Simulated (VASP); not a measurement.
# IrRu2 (P-3m1) in VASP: a series of runs

The runs below take IrRu2 through single point, relaxation of cell and atoms, with PBE.

All numbers are computed with VASP 6.6.1; they aren't measurements. Logs are shortened: lines on timing, memory, paths and dates and some standing lists are left out, and cuts for length are marked.

### 1 The cell of the first run

The structure is trigonal, space group P-3m1 (No. 164). The conventional cell has a = 2.733 Å, b = 2.733 Å, c = 13.029 Å, α = 90.00°, β = 90.00°, γ = 120.00°. Ru (site symmetry 3m) has 12 Ru at 2.65 to 2.73 Å within 3.5 Å. Ru (site symmetry 3m) has 9 Ru at 2.65 to 2.73 Å and 3 Ir at 2.69 Å within 3.5 Å. Within 3.5 Å of Ir (site symmetry 3m) lie 3 Ru at 2.69 Å and 9 Ir at 2.73 to 2.77 Å.

### 2 Single point, PBE

File INCAR:

```
ALGO = Fast ; EDIFF = 1E-6
ENCUT = 520 ; GGA = PE
ISIF = 2 ; ISMEAR = -1
LASPH = T ; LCHARG = T
LELF = T ; LREAL = F
LVHAR = T ; LWAVE = F
NBANDS = 46 ; NELM = 100
PREC = Accurate ; SIGMA = 0.15
```

File KPOINTS:

```
k-points
0
Gamma
  18 18 4
```

File POSCAR:

```
IrRu2
1.0
    2.7328928875      0.0000000000      0.0000000000
   -1.3664464437      2.3667546664      0.0000000000
    0.0000000000      0.0000000000     13.0288781244
Ru Ir
4 2
Direct
    0.3333333333      0.6666666667      0.9174942015
    0.3333333333      0.6666666667      0.2456954488
    0.6666666667      0.3333333333      0.0825057985
    0.6666666667      0.3333333333      0.7543045512
    0.3333333333      0.6666666667      0.5871921152
    0.6666666667      0.3333333333      0.4128078848
```

Potentials or basis: VASP PAW PBE potentials, release 64 (Ru_pv, Ir).

Launch:

```sh
$ cat potpaw_PBE.64/Ru_pv/POTCAR potpaw_PBE.64/Ir/POTCAR > POTCAR
$ mpirun -np 1 vasp_std > vasp.out
```

OUTCAR:

```text
EDIFF = 1E-6
   ENCUT = 520
   GGA = PE
   ISIF = 2
   ISMEAR = -1
   LASPH = T
   LREAL = F
   NELM = 100
   PREC = Accurate

 ion  position               nearest neighbor table
   1  0.333  0.667  0.917-   4 2.65   4 2.65   4 2.65   3 2.67   3 2.67   3 2.67
   2  0.333  0.667  0.246-   3 2.65   3 2.65   3 2.65   6 2.69   6 2.69   6 2.69
   3  0.667  0.333  0.083-   2 2.65   2 2.65   2 2.65   1 2.67   1 2.67   1 2.67
   4  0.667  0.333  0.754-   1 2.65   1 2.65   1 2.65   5 2.69   5 2.69   5 2.69
   5  0.333  0.667  0.587-   4 2.69   4 2.69   4 2.69   6 2.77   6 2.77   6 2.77
   6  0.667  0.333  0.413-   2 2.69   2 2.69   2 2.69   5 2.77   5 2.77   5 2.77

  LATTYP: Found a hexagonal cell.
 ALAT       =     2.7328928875
 C/A-ratio  =     4.7674309462

  Lattice vectors:

 A1 = (   2.7328928875,   0.0000000000,   0.0000000000)
 A2 = (  -1.3664464437,   2.3667546664,   0.0000000000)
 A3 = (   0.0000000000,   0.0000000000,  13.0288781244)

Analysis of symmetry for initial positions (statically):
=====================================================================
 Subroutine PRICEL returns:
 Original cell was already a primitive cell.

 Routine SETGRP: Setting up the symmetry group for a
 hexagonal supercell.

 Subroutine GETGRP returns: Found 12 space group operations
 (whereof 12 operations were pure point group operations)
 out of a pool of 24 trial point group operations.

The static configuration has the point symmetry D_3d.

Analysis of symmetry for dynamics (positions and initial velocities):
=====================================================================
 Subroutine PRICEL returns:
 Original cell was already a primitive cell.

 Routine SETGRP: Setting up the symmetry group for a
 hexagonal supercell.

 Subroutine GETGRP returns: Found 12 space group operations
 (whereof 12 operations were pure point group operations)
 out of a pool of 24 trial point group operations.

The dynamic configuration has the point symmetry D_3d.

 Subroutine INISYM returns: Found 12 space group operations
 (whereof 12 operations are pure point group operations),
 and found     1 'primitive' translations

----------------------------------------------------------------------------------------

                                     Primitive cell

  volume of cell :      84.2719

  direct lattice vectors                    reciprocal lattice vectors
     2.732892887  0.000000000  0.000000000     0.365912621  0.211259750  0.000000000
    -1.366446444  2.366754666  0.000000000     0.000000000  0.422519501  0.000000000
     0.000000000  0.000000000 13.028878124     0.000000000  0.000000000  0.076752579

  length of vectors
     2.732892887  2.732892887 13.028878124     0.422519501  0.422519501  0.076752579

  position of ions in fractional coordinates (direct lattice)
     0.333333333  0.666666667  0.917494201
     0.333333333  0.666666667  0.245695449
     0.666666667  0.333333333  0.082505799
     0.666666667  0.333333333  0.754304551
     0.333333333  0.666666667  0.587192115
     0.666666667  0.333333333  0.412807885

  ion indices of the primitive-cell ions
   primitive index   ion index
                 1           1
                 2           2
                 3           3
                 4           4
                 5           5
                 6           6

----------------------------------------------------------------------------------------

 KPOINTS: k-points

Automatic generation of k-mesh.
 Grid dimensions read from file:
 generate k-points for:   18   18    4

 Generating k-lattice:

  Cartesian coordinates                     Fractional coordinates (reciprocal lattice)
     0.020328479  0.011736653  0.000000000     0.055555556  0.000000000  0.000000000
     0.000000000  0.023473306  0.000000000     0.000000000  0.055555556  0.000000000
     0.000000000  0.000000000  0.019188145     0.000000000  0.000000000  0.250000000

  Length of vectors
     0.023473306  0.023473306  0.019188145

  Shift w.r.t. Gamma in fractional coordinates (k-lattice)
     0.000000000  0.000000000  0.000000000

 Subroutine IBZKPT returns following result:
 ===========================================

 Found    138 irreducible k-points:

 Following reciprocal coordinates:
            Coordinates               Weight
  0.000000  0.000000  0.000000      1.000000
  0.055556 -0.000000  0.000000      6.000000
  0.111111 -0.000000  0.000000      6.000000
  0.166667 -0.000000  0.000000      6.000000
  0.222222 -0.000000  0.000000      6.000000
  0.277778 -0.000000  0.000000      6.000000
[... 16 lines left out ...]
  0.333333  0.111111  0.000000     12.000000
  0.388889  0.111111  0.000000     12.000000
 [... further k-points ...]
   k-points           NKPTS =    138   k-points in BZ     NKDIM =    138   number of bands    NBANDS=     46
   number of dos      NEDOS =    301   number of ions     NIONS =      6
   total plane-waves  NPLWV =  39200
   dimension x,y,z NGX =    20 NGY =   20 NGZ =   98
   dimension x,y,z NGXF=    40 NGYF=   40 NGZF=  196
   ions per type =               4   2
   NGX,Y,Z   is equivalent  to a cutoff of  12.17, 12.17, 12.50 a.u.
   NGXF,Y,Z  is equivalent  to a cutoff of  24.33, 24.33, 25.01 a.u.
 SYSTEM =  unknown system
   PREC   = accura    normal or accurate (medium, high low for compatibility)
   ISTART =      0    job   : 0-new  1-cont  2-samecut
   ICHARG =      2    charge: 1-file 2-atom 10-const
   ISPIN  =      1    spin polarized calculation?
   LNONCOLLINEAR =      F non collinear calculations
   LSORBIT =      F    spin-orbit coupling
   LASPH  =      T    aspherical Exc in radial PAW
   ENCUT  =  520.0 eV  38.22 Ry    6.18 a.u.   5.08  5.08 24.23*2*pi/ulx,y,z
   NELM   =    100;   NELMIN=  2; NELMDL= -5     # of ELM steps
   EDIFF  = 0.1E-05   stopping-criterion for ELM
   LREAL  =      F    real-space projection
   EDIFFG = 0.1E-04   stopping-criterion for IOM
   NSW    =      0    number of steps for IOM
   IBRION =     -1    ionic relax: 0-MD 1-quasi-New 2-CG
   NFREE  =      0    steps in history (QN), initial steepest desc. (CG)
   ISIF   =      2    stress and relaxation
   ISYM   =      2    0-nonsym 1-usesym 2-fastsym
   POTIM  = 0.5000    time-step for ionic-motion
   TEBEG  =    0.0;   TEEND  =   0.0 temperature during run
   PSTRESS=    0.0 pullay stress
   NELECT =      74.0000    total number of electrons
   NUPDOWN=      -1.0000    fix difference up-down
   EMIN   =  10.00;   EMAX   =-10.00  energy-range for DOS
   EFERMI =   0.00;   METHOD = LEGACY
   ISMEAR =    -1;   SIGMA  =   0.15  broadening in eV -4-tet -1-fermi 0-gaus
   EFERMI_NEDOS =   21; number of points for ismear=-14 and -15
   IALGO  =     68    algorithm
   IMIX   =      4    mixing-type and parameters
     AMIX     =   0.40;   BMIX     =  1.00
     AMIX_MAG =   1.60;   BMIX_MAG =  1.00
  volume/ion in A,a.u.               =      14.05        94.78
  Fermi-wavevector in a.u.,A,eV,Ry     =   1.567681  2.962488 33.438014  2.457625
  Thomas-Fermi vector in A             =   2.669825
   LORBIT       =      0    0 simple, 1 ext, 2 COOP (PROOUT), +10 PAW based schemes
   GGA     = PE    functional components
   LHFCALC =     F    Hartree Fock is set to
   AEXX    =    0.0000 exact exchange contribution
   IVDW    =     0    specifies the selected vdW correction
   LEPSILON=     F    determine dielectric tensor
   LRPA    =     F    only Hartree local field effects (RPA)
 non-spin polarized calculation
 RMM-DIIS sequential band-by-band and
  energy-cutoff  :      520.00
  volume of cell :       84.27
 maximum number of plane-waves:      2292
   NGX = 11   NGY = 11   NGZ = 49

 number of electron      74.0000011 magnetization

 Free energy of the ion-electron system (eV)
  ---------------------------------------------------
  ext. energy  EPLUGINS =         0.00000000
  ---------------------------------------------------
  free energy    TOTEN  =       -54.91955420 eV

  energy without entropy =      -54.50873685  energy(sigma->0) =      -54.71414552

 E-fermi :  11.7168     XC(G=0): -13.9520

 val. band max:       11.7165300880   @ k =   0.3333   0.2222   0.5000
 cond. band min:      11.7171802003   @ k =   0.2778  -0.0000   0.2500
 fundamental gap:      0.0006501123
 Fermi energy:        11.7168270887

 k-point     1 :       0.0000    0.0000    0.0000
  band No.  band energies     occupation
      1     -31.8799      2.00000
      2     -31.6619      2.00000
      3     -31.2973      2.00000
      4     -31.0858      2.00000
      5     -31.0858      2.00000
      6     -31.0729      2.00000
[... 38 lines left out ...]
     45      12.7191      0.00250
     46      12.7212      0.00247

 k-point     2 :       0.0556   -0.0000    0.0000
  band No.  band energies     occupation
      1     -31.8719      2.00000
      2     -31.6593      2.00000
      3     -31.3039      2.00000
      4     -31.1088      2.00000
      5     -31.0920      2.00000
      6     -31.0888      2.00000
[... 38 lines left out ...]
     45      12.5247      0.00912
     46      12.7192      0.00250

 k-point     3 :       0.1111   -0.0000    0.0000
  band No.  band energies     occupation
      1     -31.8489      2.00000
      2     -31.6525      2.00000
      3     -31.3269      2.00000
      4     -31.1724      2.00000
      5     -31.1334      2.00000
      6     -31.1097      2.00000
[... 38 lines left out ...]
     45      12.8504      0.00104
     46      13.1465      0.00015

 k-point     4 :       0.1667   -0.0000    0.0000
  band No.  band energies     occupation
      1     -31.8133      2.00000
      2     -31.6457      2.00000
      3     -31.3749      2.00000
      4     -31.2662      2.00000
      5     -31.2004      2.00000
      6     -31.1468      2.00000
[... 920 lines left out ...]
     45      13.4048      0.00003
     46      15.6418      0.00000

 k-point    23 :       0.3333    0.1111    0.0000
  band No.  band energies     occupation
      1     -31.7632      2.00000
      2     -31.7385      2.00000
      3     -31.6850      2.00000
      4     -31.6062      2.00000
      5     -31.4734      2.00000
      6     -31.3410      2.00000
[... 38 lines left out ...]
     45      14.1980      0.00000
     46      16.2038      0.00000

 k-point    24 :       0.3889    0.1111    0.0000
  band No.  band energies     occupation
      1     -31.8006      2.00000
      2     -31.7730      2.00000
      3     -31.7333      2.00000
      4     -31.6337      2.00000
      5     -31.4480      2.00000
      6     -31.3591      2.00000
[... 38 lines left out ...]
     45      15.1405      0.00000
     46      16.6854      0.00000

 [... further k-points ...]

------------------------ aborting loop because EDIFF is reached ----------------------------------------

  FORCE on cell =-STRESS in cart. coord.  units (eV):
  Direction    XX          YY          ZZ          XY          YZ          ZX
  --------------------------------------------------------------------------------------
  -------------------------------------------------------------------------------------
  Total        0.0486842      0.0486842      0.0589285      0.0000000      0.0000000      0.0000000
  in kB        0.9255843      0.9255843      1.1203492      0.0000000      0.0000000      0.0000000
  external PRESSURE =       0.9905059 kB  Pullay stress =       0.0000000 kB

 VOLUME and BASIS-vectors are now :
 -----------------------------------------------------------------------------
  energy-cutoff  :      520.00
  volume of cell :       84.27
      direct lattice vectors                 reciprocal lattice vectors
     2.732892887  0.000000000  0.000000000     0.365912621  0.211259750  0.000000000
    -1.366446444  2.366754666  0.000000000     0.000000000  0.422519501  0.000000000
     0.000000000  0.000000000 13.028878124     0.000000000  0.000000000  0.076752579

 POSITION                                       TOTAL-FORCE (eV/Angst)
 -----------------------------------------------------------------------------------
     -0.00000      1.57784     11.95392        -0.000000     -0.000000     -0.001880
     -0.00000      1.57784      3.20114        -0.000000     -0.000000     -0.011505
      1.36645      0.78892      1.07496         0.000000      0.000000      0.001880
      1.36645      0.78892      9.82774        -0.000000      0.000000      0.011505
     -0.00000      1.57784      7.65045         0.000000      0.000000      0.019389
      1.36645      0.78892      5.37842         0.000000      0.000000     -0.019389
 -----------------------------------------------------------------------------------
    total drift:                                0.000000     -0.000000      0.000000

  FREE ENERGIE OF THE ION-ELECTRON SYSTEM (eV)
  ---------------------------------------------------
  free  energy   TOTEN  =       -54.9195542039 eV

  energy  without entropy=      -54.5087368458  energy(sigma->0) =      -54.71414552
```

It took 12 min on 1 thread of Intel Xeon Platinum 8488C (Sapphire Rapids), shared host; peak memory 0.5 GiB.

Results:

```yaml
Free_energy: -54.9196 eV
Pressure: 0.1 GPa
Largest_force: 0.019 eV/Å
Band_gap_on_the_k_mesh: zero (bands 37 and 38 overlap by 2.58 eV)
```

Forces on the atoms (eV/Å):
```
Ru   0.000  0.000 -0.002
Ru   0.000  0.000 -0.012
Ru   0.000  0.000  0.002
Ru   0.000  0.000  0.012
Ir   0.000  0.000  0.019
Ir   0.000  0.000 -0.019
```

Levels at points of the mesh, in eV from the Fermi level:
```tsv
k point	band 34	band 35	band 36	band 37	band 38	band 39
(0.00, 0.00, 0.00)	-2.11	-1.98	-1.77	-1.77	-0.63	-0.63
(0.50, 0.00, 0.00)	0.96	1.09	1.10	1.14	1.32	1.41
(0.00, 0.00, 0.50)	-2.15	-1.47	-1.47	-1.26	-1.26	-0.65
(0.50, 0.00, 0.50)	0.01	0.77	0.86	1.10	1.28	1.36
```

Caveat: spin-orbit coupling is left out, which moves the levels of the heavy elements.

(Continued in part 2 of 2.)
